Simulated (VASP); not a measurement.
BeSiSb2:

```
CELL_PARAMETERS angstrom
4.33619 0.00000 0.00000
0.00000 4.33619 0.00000
0.00000 0.00000 5.53609
ATOMIC_POSITIONS crystal
Be 0.00000 0.00000 0.00000
Sb 0.00000 0.50000 0.22346
Sb 0.50000 0.00000 0.77654
Si 0.50000 0.50000 0.50000
```

This cell differs from its parent crystal: epitaxial xy strain +5.2%.

Base run:

| Property | Result |
| --- | --- |
| Program | VASP 6.6.1 |
| Functional | r2SCAN |
| Potentials or basis | VASP PAW PBE potentials, release 64 (Be, Sb, Si) |
| Cutoff | 520 eV |
| k mesh | 6 × 6 × 4 |
| Occupations | fermi-dirac, width 0.02 eV |
| Spin | no spin polarisation |

Its results: band gap on the k mesh 0.15 eV (least direct gap 0.30 eV); pressure -3.1 GPa; largest force 0.025 eV/Å.

The run is repeated on the same cell with these changes: functional from r2SCAN to HSE06; k mesh from 6 × 6 × 4 to 4 × 4 × 4. What comes out?

Band gap on the k mesh 0.38 eV (least direct gap 0.55 eV); pressure -4.4 GPa; largest force 0.048 eV/Å.

Several settings changed at once.

Caveats: the cell stands under tension; the PAW data sets were made with another functional, which shifts forces and pressure a little; spin-orbit coupling is left out, which moves the levels of the heavy elements; semilocal functionals underestimate gaps, and a narrow one can read as zero (at least some runs).

A k mesh can miss the band edges.

Wall times with 4 atoms in the input: r2SCAN single point, 54 s; HSE06 single point, 19 min. They ran on one MPI rank of Intel Xeon 6975P-C (Granite Rapids). Launch command: `mpirun -np 1 vasp_std > vasp.out`. This isn't a like-for-like benchmark. The hosts were shared with other jobs, which can slow a run.
